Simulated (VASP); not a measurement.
# Ca (I4_1/amd) in VASP: a series of runs, part 2 of 2

VASP 6.6.1. Earlier steps stand in the parts before.

### 3 Single point, PBE (46.78 Å³/atom)

This run uses another cell than the first one, of 46.78 Å³/atom.

Input file INCAR:

```
PREC = Accurate ; ENCUT = 520
EDIFF = 1E-6 ; ISMEAR = 0
SIGMA = 0.1 ; LREAL = F
LASPH = T ; NELM = 60
ALGO = Fast ; ISIF = 2
LWAVE = F ; LCHARG = F
GGA = PE ; NBANDS = 39
```

Input file KPOINTS:

```
regular mesh
0
Gamma
  8 8 8
```

Input file POSCAR:

```
Ca
1.0
   -3.6812220910      3.6812220910      5.1775170151
    3.6812220910     -3.6812220910      5.1775170151
    3.6812220910      3.6812220910     -5.1775170151
Ca
6
Direct
    0.0000000000      0.0000000000      0.0000000000
    0.7500000000      0.2500000000      0.5000000000
    0.3750000000      0.6250000000      0.7500000000
    0.3750000000      0.1250000000      0.7500000000
    0.3750000000      0.6250000000      0.2500000000
    0.8750000000      0.6250000000      0.2500000000
```

Potentials or basis: VASP PAW PBE potentials, release 64 (Ca_sv).

Started as:

```sh
cat potpaw_PBE.64/Ca_sv/POTCAR > POTCAR
mpirun -np 1 vasp_std > vasp.out
```

OUTCAR:

```text
PREC = Accurate
   ENCUT = 520
   EDIFF = 1E-6
   ISMEAR = 0
   LREAL = F
   LASPH = T
   NELM = 60
   ISIF = 2
   GGA = PE

 ion  position               nearest neighbor table
   1  0.000  0.000  0.000-
   2  0.750  0.250  0.500-
   3  0.375  0.625  0.750-
   4  0.375  0.125  0.750-
   5  0.375  0.625  0.250-
   6  0.875  0.625  0.250-

  LATTYP: Found a body centered tetragonal cell.
[... 1215 lines left out ...]
  --------------------------------------------------------------------------------------
  -------------------------------------------------------------------------------------
  Total       -1.4835320     -1.4835320     -1.3865512      0.0000000     -0.0000000      0.0000000
  in kB       -8.4691913     -8.4691913     -7.9155471      0.0000000     -0.0000000      0.0000000
  external PRESSURE =      -8.2846432 kB  Pullay stress =       0.0000000 kB

 VOLUME and BASIS-vectors are now :
 -----------------------------------------------------------------------------
  energy-cutoff  :      520.00
  volume of cell :      280.65
      direct lattice vectors                 reciprocal lattice vectors
    -3.681222091  3.681222091  5.177517015     0.000000000  0.135824459  0.096571387
     3.681222091 -3.681222091  5.177517015     0.135824459  0.000000000  0.096571387
     3.681222091  3.681222091 -5.177517015     0.135824459  0.135824459  0.000000000

 POSITION                                       TOTAL-FORCE (eV/Angst)
 -----------------------------------------------------------------------------------
      0.00000      0.00000      0.00000        -0.000000     -0.000000      0.000000
      0.00000      3.68122      2.58876         0.000000     -0.000000     -0.000000
      3.68122      1.84061      1.29438         0.000000      0.000000      0.000000
      1.84061      3.68122     -1.29438         0.000000      0.000000      0.000000
      1.84061     -0.00000      3.88314         0.000000      0.000000      0.000000
     -0.00000      1.84061      6.47190         0.000000      0.000000      0.000000
 -----------------------------------------------------------------------------------
    total drift:                                0.000000     -0.000000      0.000000

  FREE ENERGIE OF THE ION-ELECTRON SYSTEM (eV)
  ---------------------------------------------------
  free  energy   TOTEN  =       -11.0286714879 eV

  energy  without entropy=      -10.9865443225  energy(sigma->0) =      -11.00760791
```

stdout:

```text
POSCAR found type information on POSCAR Ca
 POSCAR found :  1 types and       6 ions
 scaLAPACK will be used
 LDA part: xc-table for (Slater+PW92), standard interpolation
 POSCAR, INCAR and KPOINTS ok, starting setup
 FFT: planning ... GRIDC
 FFT: planning ... GRID_SOFT
 FFT: planning ... GRID
 WAVECAR not read
 entering main loop
WARNING in EDDRMM: call to ZHEGV failed, returncode =   8  4     33
WARNING in EDDRMM: call to ZHEGV failed, returncode =   8  4     12
WARNING in EDDRMM: call to ZHEGV failed, returncode =   8  4     22
WARNING in EDDRMM: call to ZHEGV failed, returncode =   8  4     33
WARNING in EDDRMM: call to ZHEGV failed, returncode =   8  4     38
WARNING in EDDRMM: call to ZHEGV failed, returncode =   8  4     33
WARNING in EDDRMM: call to ZHEGV failed, returncode =   8  4     35
WARNING in EDDRMM: call to ZHEGV failed, returncode =   8  4     34
WARNING in EDDRMM: call to ZHEGV failed, returncode =   6  3     33
WARNING in EDDRMM: call to ZHEGV failed, returncode =   6  3     26
```

It took 14 min on 1 thread of Intel Xeon 6975P-C (Granite Rapids), shared host; peak memory 0.69 GiB.

Results:

```yaml
Free_energy: -11.0287 eV
Pressure: -0.8 GPa
Band_gap_on_the_k_mesh: zero (bands 30 and 31 overlap by 0.23 eV)
```

### 4 Single point, PBE (41.48 Å³/atom)

This run uses another cell than the first one, of 41.48 Å³/atom.

Input file INCAR:

```
PREC     = Accurate       # precision mode
ENCUT    = 520            # plane-wave cutoff, eV
EDIFF    = 1E-6           # SCF threshold, eV
ISMEAR   = 0              # smearing method
SIGMA    = 0.1            # smearing width, eV
LREAL    = F              # projectors in reciprocal space
LASPH    = T              # aspherical terms in the spheres
NELM     = 80             # most SCF steps
ALGO     = Fast           # electronic algorithm
ISIF     = 2              # what is computed and relaxed
LWAVE    = F              # write WAVECAR
LCHARG   = F              # write CHGCAR
GGA      = PE             # functional
NBANDS   = 39             # bands
```

KPOINTS is that of step 3.

Changes to POSCAR since step 3:

```diff
@@ -2,5 +2,5 @@
 1.0
-   -3.6812220910      3.6812220910      5.1775170151
-    3.6812220910     -3.6812220910      5.1775170151
-    3.6812220910      3.6812220910     -5.1775170151
+   -3.5367091744      3.5367091744      4.9742643817
+    3.5367091744     -3.5367091744      4.9742643817
+    3.5367091744      3.5367091744     -4.9742643817
 Ca
```

Potentials or basis: VASP PAW PBE potentials, release 64 (Ca_sv).

Started as:

```sh
cat potpaw_PBE.64/Ca_sv/POTCAR > POTCAR
mpirun -np 1 vasp_std > vasp.out
```

OUTCAR:

```text
PREC = Accurate
   ENCUT = 520
   EDIFF = 1E-6
   ISMEAR = 0
   LREAL = F
   LASPH = T
   NELM = 80
   ISIF = 2
   GGA = PE

 ion  position               nearest neighbor table
   1  0.000  0.000  0.000-
   2  0.750  0.250  0.500-
   3  0.375  0.625  0.750-
   4  0.375  0.125  0.750-
   5  0.375  0.625  0.250-
   6  0.875  0.625  0.250-

  LATTYP: Found a body centered tetragonal cell.
[... 1216 lines left out ...]
  --------------------------------------------------------------------------------------
  -------------------------------------------------------------------------------------
  Total        1.7047569      1.7047569      1.7837978      0.0000000      0.0000000      0.0000000
  in kB       10.9745188     10.9745188     11.4833511      0.0000000      0.0000000      0.0000000
  external PRESSURE =      11.1441296 kB  Pullay stress =       0.0000000 kB

 VOLUME and BASIS-vectors are now :
 -----------------------------------------------------------------------------
  energy-cutoff  :      520.00
  volume of cell :      248.88
      direct lattice vectors                 reciprocal lattice vectors
    -3.536709174  3.536709174  4.974264382     0.000000000  0.141374361  0.100517375
     3.536709174 -3.536709174  4.974264382     0.141374361  0.000000000  0.100517375
     3.536709174  3.536709174 -4.974264382     0.141374361  0.141374361  0.000000000

 POSITION                                       TOTAL-FORCE (eV/Angst)
 -----------------------------------------------------------------------------------
      0.00000      0.00000      0.00000         0.000000     -0.000000     -0.000000
      0.00000      3.53671      2.48713        -0.000000      0.000000      0.000000
      3.53671      1.76835      1.24357        -0.000000     -0.000000     -0.000000
      1.76835      3.53671     -1.24357        -0.000000     -0.000000     -0.000000
      1.76835     -0.00000      3.73070        -0.000000     -0.000000     -0.000000
     -0.00000      1.76835      6.21783        -0.000000     -0.000000     -0.000000
 -----------------------------------------------------------------------------------
    total drift:                                0.000000     -0.000000      0.000000

  FREE ENERGIE OF THE ION-ELECTRON SYSTEM (eV)
  ---------------------------------------------------
  free  energy   TOTEN  =       -11.0112076972 eV

  energy  without entropy=      -10.9685665023  energy(sigma->0) =      -10.98988710
```

OSZICAR:

```text
N       E                     dE             d eps       ncg     rms          rms(c)
DAV:   1     0.618444254051E+03    0.61844E+03   -0.29036E+04  4618   0.141E+03
DAV:   2     0.291472932298E+02   -0.58930E+03   -0.58228E+03  4680   0.435E+02
DAV:   3    -0.585415517587E+01   -0.35001E+02   -0.33798E+02  6988   0.786E+01
[... 13 lines left out ...]
RMM:  17    -0.110112038746E+02   -0.82879E-05   -0.60404E-05  7330   0.163E-02    0.522E-03
RMM:  18    -0.110112041912E+02   -0.31658E-06   -0.25609E-05  6205   0.125E-02    0.485E-03
RMM:  19    -0.110112063417E+02   -0.21505E-05   -0.14787E-05  4927   0.845E-03    0.216E-03
RMM:  20    -0.110112073566E+02   -0.10149E-05   -0.64158E-06  4343   0.643E-03    0.524E-04
RMM:  21    -0.110112076972E+02   -0.34057E-06   -0.38533E-06  4113   0.502E-03
   1 F= -.11011208E+02 E0= -.10989887E+02  d E =-.426412E-01
```

It took 13 min on 1 thread of AMD EPYC 9R45 (Zen 5), shared host; peak memory 0.62 GiB.

What came out:

```yaml
Free_energy: -11.0112 eV
Pressure: 1.1 GPa
Band_gap_on_the_k_mesh: zero (bands 30 and 31 overlap by 0.19 eV)
```

### 5 Overview

| cell | further INCAR settings | gap on the mesh (eV) | pressure (GPa) |
| --- | --- | --- | --- |
| a = 7.272 Å, angles 119.8, 119.8, 90.3°, 6 atoms | ALGO = Fast; EDIFF = 1e-07; NBANDS = 39 | none | -0.4 |
| a = 7.342 Å, angles 119.8, 119.8, 90.3°, 6 atoms | ALGO = Fast; EDIFF = 1e-06; NBANDS = 39 | none | -0.8 |
| a = 7.054 Å, angles 119.8, 119.8, 90.3°, 6 atoms | ALGO = Fast; EDIFF = 1e-06; NBANDS = 39 | none | 1.1 |

Alike in all rows: task single point; level PBE; potentials or basis VASP PAW PBE potentials, release 64 (Ca_sv); no spin polarisation; k mesh 8 × 8 × 8; cutoff (eV) 520; smearing gaussian 0.1 eV.

Total energies depend on the potentials used, so only differences within one code and one set of settings carry meaning.
